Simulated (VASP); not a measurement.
## HO: single point with PBE

HO:

```
CELL_PARAMETERS angstrom
0.00000 1.90308 1.90308
1.90308 0.00000 1.90308
1.90308 1.90308 0.00000
ATOMIC_POSITIONS crystal
O 0.50000 0.50000 0.50000
H 0.00000 0.00000 0.00000
```

```json
{
  "Program": "VASP 6.6.1",
  "Task": "single point",
  "Functional": "PBE",
  "Potentials or basis": "VASP PAW PBE potentials, release 64 (O, H)",
  "Cutoff": "600 eV",
  "k mesh": "15 × 15 × 15",
  "Occupations": "fermi-dirac, width 0.1 eV",
  "Spin": "no spin polarisation",
  "Dipole correction": "no",
  "Further INCAR settings": "ALGO = Normal; EDIFF = 1e-06; NBANDS = 10"
}
```

| Quantity | Value |
| --- | --- |
| Pressure | -26.7 GPa |
| Band gap on the k mesh | zero (an odd number of electrons rules out a gap without spin polarisation) |

Levels at points of the mesh, in eV from the Fermi level:
```csv
k point,band 1,band 2,band 3,band 4,band 5,band 6,band 7,band 8
"(0.00, 0.00, 0.00)",-18.15,0.57,0.57,0.57,2.31,24.04,25.71,25.71
```

Run time: 12 s on 1 thread of Intel Xeon 8259CL, on a shared host, peak memory 0.14 GiB.

Caveat: the cell stands under tension; the nearest neighbours stand farther apart than a usual bond; an odd number of electrons without spin polarisation forces a metal; a magnetic or distorted state may lie lower.
